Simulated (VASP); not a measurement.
# AgBr (Fm-3m) in VASP: single point with LDA

Aim: the single point of AgBr with LDA.

Program: VASP 6.6.1. These are calculated values, not measurements. Logs are shortened: lines on timing, memory, paths and dates and some standing lists are left out, and cuts for length are marked.

### 1 The cell of the first run

Symmetry: Fm-3m, No. 225, cubic system. Conventional cell: a = 5.740 Å, b = 5.740 Å, c = 5.740 Å, α = 90.00°, β = 90.00°, γ = 90.00°. Ag (site symmetry m-3m) has 6 Br at 2.87 Å within 3.8 Å. Within 3.8 Å of Br (site symmetry m-3m) lie 6 Ag at 2.87 Å.

### 2 Single point, LDA

Contents of INCAR:

```
ALGO = Normal ; EDIFF = 1E-6
ENCUT = 500 ; GGA = CA
GGA_COMPAT = False ; ISIF = 2
ISMEAR = 0 ; LASPH = True
LCHARG = False ; LREAL = False
LWAVE = False ; NBANDS = 16
NELM = 120 ; PREC = Accurate
SIGMA = 0.01
```

Contents of KPOINTS:

```
k-points
0
Gamma
  4 4 4
```

Contents of POSCAR:

```
AgBr
1.0
    0.0000000000      2.8701500000      2.8701500000
    2.8701500000      0.0000000000      2.8701500000
    2.8701500000      2.8701500000      0.0000000000
Ag Br
1 1
Direct
    0.0000000000      0.0000000000      0.0000000000
    0.5000000000      0.5000000000      0.5000000000
```

Potentials or basis: VASP PAW LDA potentials, release 64 (Ag, Br).

Started as:

```
$ cat potpaw_LDA.64/Ag/POTCAR potpaw_LDA.64/Br/POTCAR > POTCAR
$ mpirun -np 1 vasp_std > vasp.out
```

OUTCAR:

```text
EDIFF = 1E-6
   ENCUT = 500
   GGA = CA
   ISIF = 2
   ISMEAR = 0
   LASPH = True
   LREAL = False
   NELM = 120
   PREC = Accurate

 ion  position               nearest neighbor table
   1  0.000  0.000  0.000-   2 2.87   2 2.87   2 2.87   2 2.87   2 2.87   2 2.87
   2  0.500  0.500  0.500-   1 2.87   1 2.87   1 2.87   1 2.87   1 2.87   1 2.87

  LATTYP: Found a face centered cubic cell.
 ALAT       =     5.7403000000

  Lattice vectors:

 A1 = (   0.0000000000,   2.8701500000,   2.8701500000)
 A2 = (   2.8701500000,   0.0000000000,   2.8701500000)
 A3 = (   2.8701500000,   2.8701500000,   0.0000000000)

Analysis of symmetry for initial positions (statically):
=====================================================================
 Subroutine PRICEL returns:
 Original cell was already a primitive cell.

 Routine SETGRP: Setting up the symmetry group for a
 face centered cubic supercell.

 Subroutine GETGRP returns: Found 48 space group operations
 (whereof 48 operations were pure point group operations)
 out of a pool of 48 trial point group operations.

The static configuration has the point symmetry O_h .

Analysis of symmetry for dynamics (positions and initial velocities):
=====================================================================
 Subroutine PRICEL returns:
 Original cell was already a primitive cell.

 Routine SETGRP: Setting up the symmetry group for a
 face centered cubic supercell.

 Subroutine GETGRP returns: Found 48 space group operations
 (whereof 48 operations were pure point group operations)
 out of a pool of 48 trial point group operations.

The dynamic configuration has the point symmetry O_h .

 Subroutine INISYM returns: Found 48 space group operations
 (whereof 48 operations are pure point group operations),
 and found     1 'primitive' translations

----------------------------------------------------------------------------------------

                                     Primitive cell

  volume of cell :      47.2872

  direct lattice vectors                    reciprocal lattice vectors
     0.000000000  2.870150000  2.870150000    -0.174206923  0.174206923  0.174206923
     2.870150000  0.000000000  2.870150000     0.174206923 -0.174206923  0.174206923
     2.870150000  2.870150000  0.000000000     0.174206923  0.174206923 -0.174206923

  length of vectors
     4.059005056  4.059005056  4.059005056     0.301735242  0.301735242  0.301735242

  position of ions in fractional coordinates (direct lattice)
     0.000000000  0.000000000  0.000000000
     0.500000000  0.500000000  0.500000000

  ion indices of the primitive-cell ions
   primitive index   ion index
                 1           1
                 2           2

----------------------------------------------------------------------------------------

 KPOINTS: k-points

Automatic generation of k-mesh.
 Grid dimensions read from file:
 generate k-points for:    4    4    4

 Generating k-lattice:

  Cartesian coordinates                     Fractional coordinates (reciprocal lattice)
    -0.043551731  0.043551731  0.043551731     0.250000000  0.000000000  0.000000000
     0.043551731 -0.043551731  0.043551731     0.000000000  0.250000000  0.000000000
     0.043551731  0.043551731 -0.043551731     0.000000000  0.000000000  0.250000000

  Length of vectors
     0.075433810  0.075433810  0.075433810

  Shift w.r.t. Gamma in fractional coordinates (k-lattice)
     0.000000000  0.000000000  0.000000000

 Subroutine IBZKPT returns following result:
 ===========================================

 Found      8 irreducible k-points:

 Following reciprocal coordinates:
            Coordinates               Weight
  0.000000  0.000000  0.000000      1.000000
  0.250000  0.000000  0.000000      8.000000
  0.500000  0.000000  0.000000      4.000000
  0.250000  0.250000  0.000000      6.000000
  0.500000  0.250000  0.000000     24.000000
 -0.250000  0.250000  0.000000     12.000000
  0.500000  0.500000  0.000000      3.000000
 -0.250000  0.500000  0.250000      6.000000
   k-points           NKPTS =      8   k-points in BZ     NKDIM =      8   number of bands    NBANDS=     16
   number of dos      NEDOS =    301   number of ions     NIONS =      2
   total plane-waves  NPLWV =  27000
   dimension x,y,z NGX =    30 NGY =   30 NGZ =   30
   dimension x,y,z NGXF=    60 NGYF=   60 NGZF=   60
   ions per type =               1   1
   NGX,Y,Z   is equivalent  to a cutoff of  12.29, 12.29, 12.29 a.u.
   NGXF,Y,Z  is equivalent  to a cutoff of  24.57, 24.57, 24.57 a.u.
 SYSTEM =  unknown system
   PREC   = accura    normal or accurate (medium, high low for compatibility)
   ISTART =      0    job   : 0-new  1-cont  2-samecut
   ICHARG =      2    charge: 1-file 2-atom 10-const
   ISPIN  =      1    spin polarized calculation?
   LNONCOLLINEAR =      F non collinear calculations
   LSORBIT =      F    spin-orbit coupling
   LASPH  =      T    aspherical Exc in radial PAW
   ENCUT  =  500.0 eV  36.75 Ry    6.06 a.u.   7.40  7.40  7.40*2*pi/ulx,y,z
   NELM   =    120;   NELMIN=  2; NELMDL= -5     # of ELM steps
   EDIFF  = 0.1E-05   stopping-criterion for ELM
   LREAL  =      F    real-space projection
   EDIFFG = 0.1E-04   stopping-criterion for IOM
   NSW    =      0    number of steps for IOM
   IBRION =     -1    ionic relax: 0-MD 1-quasi-New 2-CG
   NFREE  =      0    steps in history (QN), initial steepest desc. (CG)
   ISIF   =      2    stress and relaxation
   ISYM   =      2    0-nonsym 1-usesym 2-fastsym
   POTIM  = 0.5000    time-step for ionic-motion
   TEBEG  =    0.0;   TEEND  =   0.0 temperature during run
   PSTRESS=    0.0 pullay stress
   NELECT =      18.0000    total number of electrons
   NUPDOWN=      -1.0000    fix difference up-down
   EMIN   =  10.00;   EMAX   =-10.00  energy-range for DOS
   EFERMI =   0.00;   METHOD = LEGACY
   ISMEAR =     0;   SIGMA  =   0.01  broadening in eV -4-tet -1-fermi 0-gaus
   EFERMI_NEDOS =   21; number of points for ismear=-14 and -15
   IALGO  =     38    algorithm
   IMIX   =      4    mixing-type and parameters
     AMIX     =   0.40;   BMIX     =  1.00
     AMIX_MAG =   1.60;   BMIX_MAG =  1.00
  volume/ion in A,a.u.               =      23.64       159.55
  Fermi-wavevector in a.u.,A,eV,Ry     =   1.186454  2.242074 19.152570  1.407674
  Thomas-Fermi vector in A             =   2.322627
   LORBIT       =      0    0 simple, 1 ext, 2 COOP (PROOUT), +10 PAW based schemes
   GGA     = CA    functional components
   LHFCALC =     F    Hartree Fock is set to
   AEXX    =    0.0000 exact exchange contribution
   IVDW    =     0    specifies the selected vdW correction
   LEPSILON=     F    determine dielectric tensor
   LRPA    =     F    only Hartree local field effects (RPA)
 non-spin polarized calculation
 Gauss-broadening in eV      SIGMA  =   0.01
  energy-cutoff  :      500.00
  volume of cell :       47.29
 maximum number of plane-waves:      1243
 NGX is ok and might be reduce to    30
   NGX = 15   NGY = 15   NGZ = 15

 number of electron      18.0000002 magnetization

 Free energy of the ion-electron system (eV)
  ---------------------------------------------------
  ext. energy  EPLUGINS =         0.00000000
  ---------------------------------------------------
  free energy    TOTEN  =        -6.33161928 eV

  energy without entropy =       -6.33161928  energy(sigma->0) =       -6.33161928

 E-fermi :   3.5682     XC(G=0): -10.2704

 val. band max:        3.5071480724   @ k =   0.5000   0.0000   0.0000
 cond. band min:       3.9068409073   @ k =   0.0000   0.0000   0.0000
 fundamental gap:      0.3996928349
 Fermi energy:         3.5681830035

 k-point     1 :       0.0000    0.0000    0.0000
  band No.  band energies     occupation
      1     -11.5797      2.00000
      2       0.6279      2.00000
      3       0.6279      2.00000
      4       0.6279      2.00000
      5       0.6288      2.00000
      6       0.6288      2.00000
[... 8 lines left out ...]
     15      15.0124      0.00000
     16      15.0124      0.00000

 k-point     2 :       0.2500    0.0000    0.0000
  band No.  band energies     occupation
      1     -11.3611      2.00000
      2      -0.7240      2.00000
      3      -0.2618      2.00000
      4      -0.2618      2.00000
      5       0.7817      2.00000
      6       0.7817      2.00000
[... 8 lines left out ...]
     15      14.7701      0.00000
     16      14.7701      0.00000

 k-point     3 :       0.5000    0.0000    0.0000
  band No.  band energies     occupation
      1     -11.1202      2.00000
      2      -1.8555      2.00000
      3      -0.7251      2.00000
      4      -0.7251      2.00000
      5       0.9439      2.00000
      6       0.9439      2.00000
[... 8 lines left out ...]
     15      16.6394      0.00000
     16      16.6394      0.00000

 k-point     4 :       0.2500    0.2500    0.0000
  band No.  band energies     occupation
      1     -11.3148      2.00000
      2      -1.0222      2.00000
      3       0.4042      2.00000
      4       0.4042      2.00000
      5       0.4842      2.00000
      6       0.7106      2.00000
[... 8 lines left out ...]
     15      17.1218      0.00000
     16      18.1993      0.00000

 k-point     5 :       0.5000    0.2500    0.0000
  band No.  band energies     occupation
      1     -11.1059      2.00000
      2      -1.2152      2.00000
      3      -0.5773      2.00000
      4      -0.3604      2.00000
      5       0.7679      2.00000
      6       0.9860      2.00000
[... 8 lines left out ...]
     15      17.2239      0.00000
     16      18.0962      0.00000

 k-point     6 :      -0.2500    0.2500    0.0000
  band No.  band energies     occupation
      1     -11.1555      2.00000
      2      -1.3670      2.00000
      3      -0.6517      2.00000
      4      -0.2824      2.00000
      5       0.8590      2.00000
      6       0.9301      2.00000
[... 8 lines left out ...]
     15      16.9345      0.00000
     16      17.6303      0.00000

 k-point     7 :       0.5000    0.5000    0.0000
  band No.  band energies     occupation
      1     -11.0898      2.00000
      2      -0.8333      2.00000
      3       0.3423      2.00000
      4       0.6534      2.00000
      5       0.6534      2.00000
      6       0.7936      2.00000
[... 8 lines left out ...]
     15      18.3865      0.00000
     16      18.3865      0.00000

 k-point     8 :      -0.2500    0.5000    0.2500
  band No.  band energies     occupation
      1     -11.0569      2.00000
      2      -0.7577      2.00000
      3      -0.5062      2.00000
      4      -0.5062      2.00000
      5       1.0516      2.00000
      6       1.0578      2.00000
[... 8 lines left out ...]
     15      16.1465      0.00000
     16      18.3489      0.00000

------------------------ aborting loop because EDIFF is reached ----------------------------------------

  FORCE on cell =-STRESS in cart. coord.  units (eV):
  Direction    XX          YY          ZZ          XY          YZ          ZX
  --------------------------------------------------------------------------------------
  -------------------------------------------------------------------------------------
  Total       -1.1299147     -1.1299147     -1.1299147      0.0000000     -0.0000000     -0.0000000
  in kB      -38.2835720    -38.2835720    -38.2835720      0.0000000     -0.0000000     -0.0000000
  external PRESSURE =     -38.2835720 kB  Pullay stress =       0.0000000 kB

 VOLUME and BASIS-vectors are now :
 -----------------------------------------------------------------------------
  energy-cutoff  :      500.00
  volume of cell :       47.29
      direct lattice vectors                 reciprocal lattice vectors
     0.000000000  2.870150000  2.870150000    -0.174206923  0.174206923  0.174206923
     2.870150000  0.000000000  2.870150000     0.174206923 -0.174206923  0.174206923
     2.870150000  2.870150000  0.000000000     0.174206923  0.174206923 -0.174206923

 POSITION                                       TOTAL-FORCE (eV/Angst)
 -----------------------------------------------------------------------------------
      0.00000      0.00000      0.00000         0.000000     -0.000000      0.000000
      2.87015      2.87015      2.87015        -0.000000      0.000000     -0.000000
 -----------------------------------------------------------------------------------
    total drift:                               -0.000000      0.000000      0.000000

  FREE ENERGIE OF THE ION-ELECTRON SYSTEM (eV)
  ---------------------------------------------------
  free  energy   TOTEN  =        -6.3316192826 eV

  energy  without entropy=       -6.3316192826  energy(sigma->0) =       -6.33161928
```

Wall time 10 s (1 thread of AMD EPYC 7R43 (Zen 3), shared host); peak memory 0.11 GiB.

What came out:

| Property | Result |
| --- | --- |
| Free energy | -6.3316 eV |
| Pressure | -3.8 GPa |
| Band gap on the k mesh | 0.40 eV (least direct gap 2.32 eV) |

Caveat: the k points lie up to 0.47 Å⁻¹ apart.
